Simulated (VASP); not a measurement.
# MgO (R-3m) in VASP: further runs, part 2 of 2

VASP 6.6.1. Earlier steps stand in the parts before.

### 4 Single point, LDA (strained cell)

The input, INCAR:

```
PREC     = Accurate       # precision mode
ENCUT    = 600            # plane-wave cutoff, eV
EDIFF    = 1E-6           # SCF threshold, eV
ISMEAR   = 0              # smearing method
SIGMA    = 0.02           # smearing width, eV
LREAL    = False          # projectors in reciprocal space
LASPH    = True           # aspherical terms in the spheres
NELM     = 120            # most SCF steps
ALGO     = Normal         # electronic algorithm
ISIF     = 2              # what is computed and relaxed
LWAVE    = False          # write WAVECAR
LCHARG   = True           # write CHGCAR
GGA      = CA             # functional
LELF     = True           # ELF
LVHAR    = True         
NBANDS   = 11             # bands
GGA_COMPAT= False
```

The input, KPOINTS:

```
regular mesh
0
Gamma
  9 9 9
```

The input, POSCAR:

```
MgO
1.0
    0.0332852326      2.0824073653      2.0824073653
    2.0824073653      0.0332852326      2.0824073653
    2.0824073653      2.0824073653      0.0332852326
Mg O
1 1
Direct
    0.0000000000      0.0000000000      0.0000000000
    0.5000000000      0.5000000000      0.5000000000
```

Potentials or basis: VASP PAW LDA potentials, release 64 (Mg, O).

Launch:

```sh
> cat potpaw_LDA.64/Mg/POTCAR potpaw_LDA.64/O/POTCAR > POTCAR
> mpirun -np 1 vasp_std > vasp.out
```

OUTCAR:

```text
PREC = Accurate
   ENCUT = 600
   EDIFF = 1E-6
   ISMEAR = 0
   LREAL = False
   LASPH = True
   NELM = 120
   ISIF = 2
   GGA = CA

 ion  position               nearest neighbor table
   1  0.000  0.000  0.000-   2 2.07   2 2.07   2 2.07   2 2.07   2 2.07   2 2.07
   2  0.500  0.500  0.500-   1 2.07   1 2.07   1 2.07   1 2.07   1 2.07   1 2.07

  LATTYP: Found a trigonal (rhomboedric) cell.
 ALAT       =     2.9451568340
 COS(alpha) =     0.5159181103

  Lattice vectors:

 A1 = (   0.0332852326,   2.0824073653,   2.0824073653)
 A2 = (   2.0824073653,   0.0332852326,   2.0824073653)
 A3 = (   2.0824073653,   2.0824073653,   0.0332852326)

Analysis of symmetry for initial positions (statically):
=====================================================================
 Subroutine PRICEL returns:
 Original cell was already a primitive cell.

 Routine SETGRP: Setting up the symmetry group for a
 trigonal (rhombohedral) supercell.

 Subroutine GETGRP returns: Found 12 space group operations
 (whereof 12 operations were pure point group operations)
 out of a pool of 12 trial point group operations.

The static configuration has the point symmetry D_3d.

Analysis of symmetry for dynamics (positions and initial velocities):
=====================================================================
 Subroutine PRICEL returns:
 Original cell was already a primitive cell.

 Routine SETGRP: Setting up the symmetry group for a
 trigonal (rhombohedral) supercell.

 Subroutine GETGRP returns: Found 12 space group operations
 (whereof 12 operations were pure point group operations)
 out of a pool of 12 trial point group operations.

The dynamic configuration has the point symmetry D_3d.

 Subroutine INISYM returns: Found 12 space group operations
 (whereof 12 operations are pure point group operations),
 and found     1 'primitive' translations

----------------------------------------------------------------------------------------

                                     Primitive cell

[... 117 lines left out ...]
   AEXX    =    0.0000 exact exchange contribution
   IVDW    =     0    specifies the selected vdW correction
   LEPSILON=     F    determine dielectric tensor
   LRPA    =     F    only Hartree local field effects (RPA)
 non-spin polarized calculation
 Gauss-broadening in eV      SIGMA  =   0.02
  energy-cutoff  :      600.00
  volume of cell :       17.63
 maximum number of plane-waves:       598
   NGX = 11   NGY = 11   NGZ = 11

 number of electron       7.9999998 magnetization

 Free energy of the ion-electron system (eV)
  ---------------------------------------------------
  ext. energy  EPLUGINS =         0.00000000
  ---------------------------------------------------
  free energy    TOTEN  =       -13.44070320 eV

  energy without entropy =      -13.44070320  energy(sigma->0) =      -13.44070320

 E-fermi :   3.5902     XC(G=0): -11.8752

 val. band max:        3.4026723298   @ k =   0.0000   0.0000   0.0000
 cond. band min:       8.5707133306   @ k =   0.0000   0.0000   0.0000
 fundamental gap:      5.1680410008
 Fermi energy:         3.5902261471

 k-point     1 :       0.0000    0.0000    0.0000
  band No.  band energies     occupation
      1     -13.9810      2.00000
      2       3.2044      2.00000
      3       3.4027      2.00000
      4       3.4027      2.00000
      5       8.5707      0.00000
      6      18.7151      0.00000
      7      19.4210      0.00000
      8      19.4210      0.00000
      9      23.3420      0.00000
     10      25.0824      0.00000
     11      25.0824      0.00000
[... 309 lines left out ...]
 k-point    24 :       0.4444    0.4444   -0.0000
  band No.  band energies     occupation
      1     -12.2362      2.00000
      2      -0.9820      2.00000
      3       1.8145      2.00000
      4       2.0191      2.00000
      5      12.3557      0.00000
      6      13.7039      0.00000
      7      16.8366      0.00000
      8      22.6011      0.00000
      9      22.9205      0.00000
     10      29.7534      0.00000
     11      30.2326      0.00000

 [... further k-points ...]

------------------------ aborting loop because EDIFF is reached ----------------------------------------

  FORCE on cell =-STRESS in cart. coord.  units (eV):
  Direction    XX          YY          ZZ          XY          YZ          ZX
  --------------------------------------------------------------------------------------
  -------------------------------------------------------------------------------------
  Total        0.1841029      0.1841029      0.1841029     -0.2893475     -0.2893475     -0.2893475
  in kB       16.7333412     16.7333412     16.7333412    -26.2991567    -26.2991567    -26.2991567
  external PRESSURE =      16.7333412 kB  Pullay stress =       0.0000000 kB

 VOLUME and BASIS-vectors are now :
 -----------------------------------------------------------------------------
  energy-cutoff  :      600.00
  volume of cell :       17.63
      direct lattice vectors                 reciprocal lattice vectors
     0.033285233  2.082407365  2.082407365    -0.245941573  0.242072286  0.242072286
     2.082407365  0.033285233  2.082407365     0.242072286 -0.245941573  0.242072286
     2.082407365  2.082407365  0.033285233     0.242072286  0.242072286 -0.245941573

 POSITION                                       TOTAL-FORCE (eV/Angst)
 -----------------------------------------------------------------------------------
      0.00000      0.00000      0.00000         0.000000      0.000000      0.000000
      2.09905      2.09905      2.09905        -0.000000     -0.000000     -0.000000
 -----------------------------------------------------------------------------------
    total drift:                               -0.000000     -0.000000      0.000000

  FREE ENERGIE OF THE ION-ELECTRON SYSTEM (eV)
  ---------------------------------------------------
  free  energy   TOTEN  =       -13.4407032019 eV

  energy  without entropy=      -13.4407032019  energy(sigma->0) =      -13.44070320
```

Wall time 9.8 s (1 thread of Intel Xeon 8481C, shared host); peak memory 0.14 GiB.

What came out:

* Free energy: -13.4407 eV
* Pressure: 1.7 GPa
* Band gap on the k mesh: 5.17 eV

Caveat: the cell differs from its parent crystal (strained cell).

### 5 Relaxation of the atoms, LDA (strained cell)

The input, INCAR:

```
PREC = Accurate
ENCUT = 520
EDIFF = 1E-7
ISMEAR = 0
SIGMA = 0.02
LREAL = F
LASPH = T
NELM = 120
ALGO = Normal
ISIF = 2
LWAVE = F
LCHARG = F
GGA = CA
IBRION = 2
NSW = 60
EDIFFG = -0.002
GGA_COMPAT = F
NELMIN = 4
```

The input, KPOINTS:

```
Automatic mesh
0
Gamma
  9 9 9
```

The input, POSCAR:

```
MgO
1.0
    0.0205396818      2.0696618145      2.0696618145
    2.0696618145      0.0205396818      2.0696618145
    2.0696618145      2.0696618145      0.0205396818
Mg O
1 1
Direct
    0.0000000000      0.0000000000      0.0000000000
    0.5000000000      0.5000000000      0.5000000000
```

Potentials or basis: VASP PAW LDA potentials, release 64 (Mg, O).

Launch:

```sh
> cat potpaw_LDA.64/Mg/POTCAR potpaw_LDA.64/O/POTCAR > POTCAR
> mpirun -np 1 vasp_std > vasp.out
```

OUTCAR:

```text
PREC = Accurate
   ENCUT = 520
   EDIFF = 1E-7
   ISMEAR = 0
   LREAL = F
   LASPH = T
   NELM = 120
   ISIF = 2
   GGA = CA
   IBRION = 2
   NSW = 60
   EDIFFG = -0.002
   NELMIN = 4

 ion  position               nearest neighbor table
   1  0.000  0.000  0.000-   2 2.06   2 2.06   2 2.06   2 2.06   2 2.06   2 2.06
   2  0.500  0.500  0.500-   1 2.06   1 2.06   1 2.06   1 2.06   1 2.06   1 2.06

  LATTYP: Found a trigonal (rhomboedric) cell.
 ALAT       =     2.9270158748
 COS(alpha) =     0.5098990632

  Lattice vectors:
[... 455 lines left out ...]

  FORCE on cell =-STRESS in cart. coord.  units (eV):
  Direction    XX          YY          ZZ          XY          YZ          ZX
  --------------------------------------------------------------------------------------
  -------------------------------------------------------------------------------------
  Total        0.4033153      0.4033153      0.4033153     -0.1770527     -0.1770527     -0.1770527
  in kB       36.9947872     36.9947872     36.9947872    -16.2404651    -16.2404651    -16.2404651
  external PRESSURE =      36.9947872 kB  Pullay stress =       0.0000000 kB

 VOLUME and BASIS-vectors are now :
 -----------------------------------------------------------------------------
  energy-cutoff  :      520.00
  volume of cell :       17.47
      direct lattice vectors                 reciprocal lattice vectors
     0.020539682  2.069661814  2.069661814    -0.245211735  0.242802124  0.242802124
     2.069661814  0.020539682  2.069661814     0.242802124 -0.245211735  0.242802124
     2.069661814  2.069661814  0.020539682     0.242802124  0.242802124 -0.245211735

 POSITION                                       TOTAL-FORCE (eV/Angst)
 -----------------------------------------------------------------------------------
      0.00000      0.00000      0.00000        -0.000000     -0.000000      0.000000
      2.07993      2.07993      2.07993         0.000000      0.000000     -0.000000
 -----------------------------------------------------------------------------------
    total drift:                               -0.000000     -0.000000      0.000000

  FREE ENERGIE OF THE ION-ELECTRON SYSTEM (eV)
  ---------------------------------------------------
  free  energy   TOTEN  =       -13.4383918035 eV

  energy  without entropy=      -13.4383918035  energy(sigma->0) =      -13.43839180

 reached required accuracy - stopping structural energy minimisation
```

CONTCAR:

```text
MgO
   1.00000000000000
     0.0205396818000000    2.0696618144999999    2.0696618144999999
     2.0696618144999999    0.0205396818000000    2.0696618144999999
     2.0696618144999999    2.0696618144999999    0.0205396818000000
  Mg              O
     1     1
Direct
     0.0000000000000000    0.0000000000000000    0.0000000000000000
     0.5000000000000000    0.5000000000000000    0.5000000000000000

  0.00000000E+00  0.00000000E+00  0.00000000E+00
  0.00000000E+00  0.00000000E+00  0.00000000E+00
```

Wall time 9.6 s (1 thread of Intel Xeon 8481C, shared host); peak memory 0.13 GiB.

Results:

* Free energy: -13.4384 eV
* Pressure after relaxing: 3.7 GPa
* Band gap on the k mesh: 5.30 eV

Stress tensor (GPa, compression positive):
```
 3.70 -1.62 -1.62
-1.62  3.70 -1.62
-1.62 -1.62  3.70
```

Final structure:
```
Mg O
1.0
     0.02054    2.06966    2.06966
     2.06966    0.02054    2.06966
     2.06966    2.06966    0.02054
Mg O
1 1
Direct
  0.00000 0.00000 0.00000
  0.50000 0.50000 0.50000
```

Caveat: the cell differs from its parent crystal (strained cell).

### 6 Summary

| task | cell | cutoff (eV) | gap on the mesh (eV) | pressure (GPa) |
| --- | --- | --- | --- | --- |
| single point | a = 2.927 Å, angles 59.3°, 2 atoms | 600 | 5.30 | 3.4 |
| single point | a = 2.938 Å, angles 59.1°, 2 atoms | 600 | 5.22 | 2.3 |
| single point | a = 2.945 Å, angles 58.9°, 2 atoms | 600 | 5.17 | 1.7 |
| relaxation of the atoms | atoms relaxed from a = 2.927 Å, angles 59.3°, 2 atoms | 520 | 5.30 | 3.7 |

Alike in all rows: level LDA; potentials or basis VASP PAW LDA potentials, release 64 (Mg, O); no spin polarisation; k mesh 9 × 9 × 9; smearing gaussian 0.02 eV.

Caveats: the cell stands under pressure (at least some runs).

Total energies depend on the potentials used, so only differences within one code and one set of settings carry meaning.
